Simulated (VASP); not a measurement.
Wanted: the native input for a VASP 6.6.1 run.

* Task: single point
* Functional: r2SCAN
* Dispersion: rVV10
* Potentials or basis: VASP PAW PBE potentials, release 64 (Se, In_d, Sb)
* Cutoff: 440 eV
* k mesh: 12 × 12 × 1
* Occupations: gaussian, width 0.04 eV
* Spin: no spin polarisation
* Dipole correction: yes
* Further INCAR settings: ALGO = Normal; EDIFF = 1e-06; NBANDS = 33

InSbSe (an interface model):

```
Se In Sb
1.0
     4.03882    0.00000    0.00000
    -2.01941    3.49772    0.00000
     0.00000    0.00000   25.21000
Se In Sb
2 2 2
Cartesian
  2.0194 1.1659 7.2464
  2.0194 1.1659 12.5538
  0.0000 2.3318 8.5037
  0.0000 2.3318 11.2917
  2.0194 1.1659 16.6294
  0.0000 2.3318 18.2650
```

These files were run (other wordings do the same):

POSCAR

```
InSbSe
1.0
    4.0388239968      0.0000000000      0.0000000000
   -2.0194119984      3.4977241827      0.0000000000
    0.0000000000      0.0000000000     25.2100000000
Se In Sb
2 2 2
Direct
    0.6666666667      0.3333333333      0.2874402599
    0.6666666667      0.3333333333      0.4979680811
    0.3333333333      0.6666666667      0.3373137809
    0.3333333333      0.6666666667      0.4479068941
    0.6666666667      0.3333333333      0.6596361617
    0.3333333333      0.6666666667      0.7245146715
```

INCAR.step1

```
SYSTEM = InSbSe
  PREC = Accurate
  ENCUT = 440
  ISMEAR = 0
  SIGMA = 0.04
  LREAL = .FALSE.
  LASPH = .TRUE.
  NELM = 120
  LDIPOL = .TRUE.
  IDIPOL = 3
  DIPOL = 0.5 0.5 0.492
  NBANDS = 33
  GGA = PE
  ALGO = Normal
  EDIFF = 1E-5
  LWAVE = .TRUE.
  LCHARG = .FALSE.
  GGA_COMPAT = .FALSE.
  NELMDL = -8
```

INCAR.step2

```
SYSTEM = InSbSe
  PREC = Accurate
  ENCUT = 440
  EDIFF = 1E-6
  ISMEAR = 0
  SIGMA = 0.04
  LREAL = .FALSE.
  LASPH = .TRUE.
  NELM = 120
  ALGO = Normal
  ISIF = 2
  LWAVE = .FALSE.
  LCHARG = .FALSE.
  LDIPOL = .TRUE.
  IDIPOL = 3
  DIPOL = 0.5 0.5 0.492
  METAGGA = R2SCAN
  LMIXTAU = .TRUE.
  LUSE_VDW = .TRUE.
  IVDW_NL = 2
  BPARAM = 11.95
  CPARAM = 0.0093
  NBANDS = 33
  ISTART = 1
  GGA_COMPAT = .FALSE.
```

KPOINTS

```
Automatic mesh
0
G
  12 12 1
  0 0 0
```

Potentials or basis: VASP PAW PBE potentials, release 64 (Se, In_d, Sb).

Launch:

```sh
$ cat potpaw_PBE.64/Se/POTCAR potpaw_PBE.64/In_d/POTCAR potpaw_PBE.64/Sb/POTCAR > POTCAR
$ cp INCAR.step1 INCAR
$ mpirun -np 1 vasp_std > vasp.out
$ cp INCAR.step2 INCAR
$ mpirun -np 1 vasp_std > vasp.out
```

It gave:

The largest force is 0.134 eV/Å. The band gap on the k mesh is 0.77 eV.

Caveat: the PAW data sets were made with another functional, which shifts forces and pressure a little; spin-orbit coupling is left out, which moves the levels of the heavy elements.

Run time: 47 min on 1 thread of Oxide Virtual Turin-like Processor (shared host), peak memory 0.96 GiB.
